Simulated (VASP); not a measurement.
**HfSiO4: single point with PBE+D4**

HfSiO4:

```
Hf Si O
1.0
    -3.28625    3.28625    2.98160
     3.28625   -3.28625    2.98160
     3.28625    3.28625   -2.98160
Hf Si O
2 2 8
Direct
  0.75000 0.25000 0.50000
  0.00000 0.00000 0.00000
  0.25000 0.75000 0.50000
  0.50000 0.50000 0.00000
  0.13530 0.31980 0.81550
  0.06980 0.75430 0.68450
  0.50430 0.31980 0.18450
  0.06980 0.38530 0.31550
  0.61470 0.93020 0.68450
  0.68020 0.86470 0.18450
  0.24570 0.93020 0.31550
  0.68020 0.49570 0.81550
```

| Item | Value |
| --- | --- |
| Program | VASP 6.6.1 |
| Task | single point |
| Functional | PBE |
| Dispersion | D4 |
| Potentials or basis | VASP PAW PBE potentials, release 64 (Hf_pv, Si, O) |
| Cutoff | 600 eV |
| k mesh | 6 × 6 × 6 |
| Occupations | gaussian, width 0.01 eV |
| Spin | no spin polarisation |

- Pressure: 2.4 GPa
- Largest force: 0.538 eV/Å
- Band gap on the k mesh: 5.41 eV (least direct gap 5.77 eV)
- Dispersion energy per atom: -0.199 eV

Forces in eV/Å, atoms in the order of the input:
```
Hf   0.000  0.000  0.000
Hf   0.000  0.000  0.000
Si   0.000  0.000  0.000
Si   0.000  0.000  0.000
O    0.000 -0.416 -0.341
O    0.416  0.000 -0.341
O    0.000  0.416 -0.341
O   -0.416  0.000 -0.341
O    0.000  0.416  0.341
O    0.416  0.000  0.341
O    0.000 -0.416  0.341
O   -0.416  0.000  0.341
```

Stress tensor (GPa, compression positive):
```
1.96 0.00 0.00
0.00 1.96 0.00
0.00 0.00 3.25
```

Levels at points of the mesh, in eV from the valence-band top:
| k point | band 34 | band 35 | band 36 | band 37 | band 38 | band 39 | band 40 | band 41 | band 42 | band 43 |
| --- | --- | --- | --- | --- | --- | --- | --- | --- | --- | --- |
| (0.00, 0.00, 0.00) | -0.69 | -0.59 | -0.59 | -0.56 | 0.00 | 5.79 | 6.06 | 6.24 | 6.24 | 6.25 |
| (0.50, 0.00, 0.00) | -1.15 | -0.95 | -0.84 | -0.26 | -0.20 | 5.67 | 5.82 | 6.58 | 6.75 | 6.87 |
| (0.50, 0.50, 0.00) | -1.00 | -0.93 | -0.93 | -0.61 | -0.61 | 5.42 | 5.42 | 6.53 | 6.53 | 6.54 |
| (0.50, 0.50, 0.50) | -1.36 | -1.11 | -1.11 | -0.88 | -0.88 | 6.26 | 6.26 | 6.64 | 6.64 | 6.76 |

Run time: 7 min on 1 thread of Oxide Virtual Turin-like Processor (shared host), peak memory 0.4 GiB.

Caveat: spin-orbit coupling is left out, which moves the levels of the heavy elements. A k mesh can miss the band edges.
